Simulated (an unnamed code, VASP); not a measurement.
**Two plane-wave programs on Rh**

File INCAR:

```
SYSTEM = Rh
ALGO = Normal ; EDIFF = 1E-6
ENCUT = 530 ; GGA_COMPAT = .False.
ISIF = 2 ; ISMEAR = -1
LASPH = .True. ; LCHARG = .True.
LELF = .True. ; LREAL = .False.
LVHAR = .True. ; LWAVE = .False.
NBANDS = 14 ; NELM = 120
PREC = Accurate ; SIGMA = 0.1
```

Contents of KPOINTS:

```
k-points
0
Gamma
  16 16 16
  0 0 0
```

Contents of POSCAR:

```
Rh
1.0
   -1.4838548312      1.4838548312      1.4838548312
    1.4838548312     -1.4838548312      1.4838548312
    1.4838548312      1.4838548312     -1.4838548312
Rh
1
Direct
    0.0000000000      0.0000000000      0.0000000000
```

Input for the unnamed code:

```yaml
crystal:
  lattice:
    - [-1.4838548312, 1.4838548312, 1.4838548312]
    - [1.4838548312, -1.4838548312, 1.4838548312]
    - [1.4838548312, 1.4838548312, -1.4838548312]
  atoms:
    - { symbol: Rh, position: [0.0, 0.0, 0.0] }
hamiltonian:
  xc: lda
  pseudopotentials:
    kind: paw
    paw:
      Rh: "pseudopotentials/Rh.paw"
basis:
  ecutwfc: 420
  fft_grid_basis: typed
kpoints:
  mp_grid: { grid: [16, 16, 16], shift: [0, 0, 0] }
magnetization:
  spin_polarized: false
scf:
  occupations: { method: fermi_dirac, width: 0.1 }
  lower_state_search: "off"
output:
  stress: true
  write_density: true
  write_potential: true
  elf: true
  volumetric_format: npy
```

Alike in both runs: task single point; functional LDA; k mesh 16 × 16 × 16; occupations fermi-dirac, width 0.1 eV; no spin polarisation.

```csv
,VASP,unnamed code
version,VASP 6.6.1,unnamed code
potentials or method,"VASP PAW LDA potentials, release 64 (Rh_sv_GW), cutoff 530 eV","plane waves (420 eV) with PAW, scalar-relativistic"
valence electrons in the cell,17,17
```

|  | VASP | unnamed code | unnamed code less VASP |
| --- | --- | --- | --- |
| pressure (GPa) | 11.0 | 13.0 | +2.00 |

LDA's correlation is that of Perdew and Zunger in VASP and of Perdew and Wang (1992) in the unnamed code.
